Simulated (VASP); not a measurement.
Set up this calculation in VASP 6.6.1, as the native input.

- Task: single point
- Functional: PBE
- Potentials or basis: VASP PAW PBE potentials, release 64 (Zn, O_h)
- Cutoff: 1340 eV
- k mesh: 12 × 12 × 4
- Occupations: gaussian, width 0.01 eV
- Spin: no spin polarisation
- Dipole correction: no
- Further INCAR settings: ALGO = Normal; EDIFF = 1e-06; NBANDS = 26

The structure of ZnO lies in POSCAR:

```
ZnO
1.0
    3.2601051291      0.0000000000      0.0000000000
   -1.6300475480      2.8233288394      0.0000000000
    0.0000000000      0.0000000000      5.2230048447
Zn O
2 2
Direct
    0.3333333333      0.6666666667      0.5000000000
    0.6666666667      0.3333333333      0.0000000000
    0.6666666667      0.3333333333      0.3790100000
    0.3333333333      0.6666666667      0.8790100000
```

One way to write it, as run:

INCAR

```
ALGO = Normal
EDIFF = 1E-6
ENCUT = 1340
GGA = PE
GGA_COMPAT = False
ISIF = 2
ISMEAR = 0
LASPH = True
LCHARG = False
LREAL = False
LWAVE = False
NBANDS = 26
NELM = 120
PREC = Accurate
SIGMA = 0.01
```

KPOINTS

```
k-points
0
Gamma
  12 12 4
```

Potentials or basis: VASP PAW PBE potentials, release 64 (Zn, O_h).

The run is started by

```bash
$ cat potpaw_PBE.64/Zn/POTCAR potpaw_PBE.64/O_h/POTCAR > POTCAR
$ mpirun -np 1 vasp_std > vasp.out
```

It gave:

```json
{
  "Pressure": "4.3 GPa",
  "Largest force": "0.070 eV/Å",
  "Band gap on the k mesh": "0.78 eV"
}
```

Caveat: the cell stands under pressure; semilocal functionals underestimate gaps, and a narrow one can read as zero.

Wall time 2.6 min on 1 thread of Intel(R) Xeon(R) 6975P-C (Granite Rapids), on a shared host, peak memory 0.45 GiB.
